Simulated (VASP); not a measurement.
# Nb: relaxation of cell and atoms with PBE

Crystal: Nb.

```
Nb
1.0
    -1.65020    1.65020    1.65020
     1.65020   -1.65020    1.65020
     1.65020    1.65020   -1.65020
Nb
1
Direct
  0.00000 0.00000 0.00000
```

```
Program                : VASP 6.6.1
Task                   : relaxation of cell and atoms
Functional             : PBE
Potentials or basis    : VASP PAW PBE potentials, release 64 (Nb_sv)
Cutoff                 : 500 eV
k mesh                 : 13 × 13 × 13
Occupations            : fermi-dirac, width 0.1 eV
Spin                   : no spin polarisation
Dipole correction      : no
Further INCAR settings : ALGO = Normal; EDIFF = 1e-07; IBRION = 2; EDIFFG = -0.01; NSW = 80; ISIF = 3
```

The relaxed volume is 18.08 Å³/atom, the relaxed cell is a = 2.864 Å, b = 2.864 Å, c = 2.864 Å, α = 109.47°, β = 109.47°, γ = 109.47° and the space group after relaxing (to 0.1 Å) is Im-3m (No. 229). The energy gained by relaxing is 0.3 meV/atom. The ionic steps are 3. The pressure after relaxing is 0.0 GPa and the band gap on the k mesh is zero (an odd number of electrons rules out a gap without spin polarisation).

Step by step:
```tsv
step	energy change (eV)	largest force (eV/Å)	pressure (GPa)	volume (Å³)
1	0.0000	0.0000	1.01	17.98
2	0.0007	0.0000	-1.75	18.27
3	-0.0003	0.0000	0.01	18.08
```

Final structure:
```
CELL_PARAMETERS angstrom
-1.65346 1.65346 1.65346
1.65346 -1.65346 1.65346
1.65346 1.65346 -1.65346
ATOMIC_POSITIONS crystal
Nb 0.00000 0.00000 0.00000
```

Levels at points of the mesh, in eV from the Fermi level:
```tsv
k point	band 2	band 3	band 4	band 5	band 6	band 7	band 8	band 9	band 10
(0.00, 0.00, 0.00)	-29.70	-29.70	-29.70	-5.97	0.34	0.34	0.34	3.24	3.24
```

Wall time 39 s on 1 thread of Intel Xeon 8481C, on a shared host, peak memory 0.15 GiB.

PBE usually gives volumes a little too large and moduli too small. Zero-point motion and thermal expansion aren't in these numbers.
